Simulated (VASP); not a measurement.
Set up this calculation in VASP 6.6.1, as the native input.

```
Task                   : single point
Functional             : LDA
Potentials or basis    : VASP PAW LDA potentials, release 64 (Si)
Cutoff                 : 520 eV
k mesh                 : 26 × 26 × 6
Occupations            : gaussian, width 0.15 eV
Spin                   : no spin polarisation
Dipole correction      : no
Further INCAR settings : ALGO = Normal; EDIFF = 1e-06; NBANDS = 16
```

The structure of Si lies in POSCAR:

```
Si
1.0
   -2.6084914272      0.0000000000      0.0000000000
   -1.3042457136     -2.2590198415      0.0000000000
    0.0000000000      0.0000000000     10.8830448238
Si
4
Direct
    0.0000000000      0.0000000000      0.7945997063
    0.0000000000      0.0000000000      0.1135142438
    0.0000000000      0.0000000000      0.3405427313
    0.0000000000      0.0000000000      0.5675712188
```

This isn't the form of Si at room conditions, which is diamond.

This cell differs from its parent crystal: the distance across one plane changed.

One way to write it, as run:

INCAR

```
ALGO = Normal
EDIFF = 1E-6
ENCUT = 520
GGA = CA
ISIF = 2
ISMEAR = 0
LASPH = T
LCHARG = F
LREAL = F
LWAVE = F
NBANDS = 16
NELM = 60
PREC = Accurate
SIGMA = 0.15
```

KPOINTS

```
k-points
0
Gamma
  26 26 6
```

Potentials or basis: VASP PAW LDA potentials, release 64 (Si).

Run with:

```bash
$ cat potpaw_LDA.64/Si/POTCAR > POTCAR
$ mpirun -np 1 vasp_std > vasp.out
```

It gave:

| Item | Value |
| --- | --- |
| Pressure | -2.8 GPa |
| Largest force | 0.316 eV/Å |
| Band gap on the k mesh | zero (bands 8 and 9 overlap by 7.60 eV) |

Caveat: the cell differs from its parent crystal (the distance across one plane changed); the stress differs along the axes, from -6 to -1 GPa.

Run time: 2.9 min on 1 thread of AMD EPYC 9R14 (Zen 4) (shared host), peak memory 0.27 GiB.
